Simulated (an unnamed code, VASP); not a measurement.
## Si4C5 in VASP and in the unnamed code

```
C Si
1.0
     3.09201    0.00000    0.00000
    -1.54601    2.67776    0.00000
     0.00000    0.00000   25.23371
C Si
5 4
Direct
  0.33333 0.66667 0.15852
  0.66667 0.33333 0.25905
  0.33333 0.66667 0.36079
  0.66667 0.33333 0.46236
  0.66667 0.33333 0.50820
  0.66667 0.33333 0.18348
  0.33333 0.66667 0.28401
  0.66667 0.33333 0.38429
  0.33333 0.66667 0.48482
```

Alike in both runs: task single point; functional PBE; k mesh 9 × 9 × 1; occupations gaussian, width 0.05 eV; collinear spin.

|  | VASP | unnamed code |
| --- | --- | --- |
| version | VASP 6.6.1 | unnamed code |
| potentials or method | VASP PAW PBE potentials, release 64 (C, Si) | scalar-relativistic, plane waves, PAW |
| plane-wave cutoff (eV) | 520 | 420 |
| valence electrons in the cell | 36 | 36 |

The unnamed code gave:

| Property | Result |
| --- | --- |
| gap on the k mesh at the Fermi level (eV) | none |
| rms of the force components (eV/Å) | 6.771 |
| net moment per atom (μB) | 0.11 |
| size of the moment on the site where the two differ most (μB) | 0.38 |
| work function, face that differs most (eV) | 5.82 |

Question: What did VASP give for the same quantities?

Answer: gap on the k mesh at the Fermi level (eV): none; rms of the force components (eV/Å): 6.775; net moment per atom (μB): 0.00; size of the moment on the site where the two differ most (μB): 0.00; work function, face that differs most (eV): 6.72.

The net moments are unlike, so the other rows may belong to different states. Site moments also hang on the region over which each program counts them. A gap of «none» marks a metal or a gap that the smearing closes. The unnamed code's warnings: vacuum below fermi.

Time and hardware:

|  | VASP | unnamed code |
| --- | --- | --- |
| wall time | not given | 31 s |
| run on | 1 core | 1 thread |
| processor | Intel Xeon Platinum 8259CL (Skylake/Cascade Lake) | Intel Xeon Platinum 8488C (Sapphire Rapids) |
| launch command | `mpirun -np 1 vasp_std > vasp.out` | `dft run input.yaml --threads 1 --pin off --max-ram 3072MiB --backend cpu --events-out ev --progress --plain --runs-dir out` |

Each run was timed once on a shared host, so it is rough. A time includes anything else that the run computed. The unnamed code was a development build. These times show the scale of the cost.
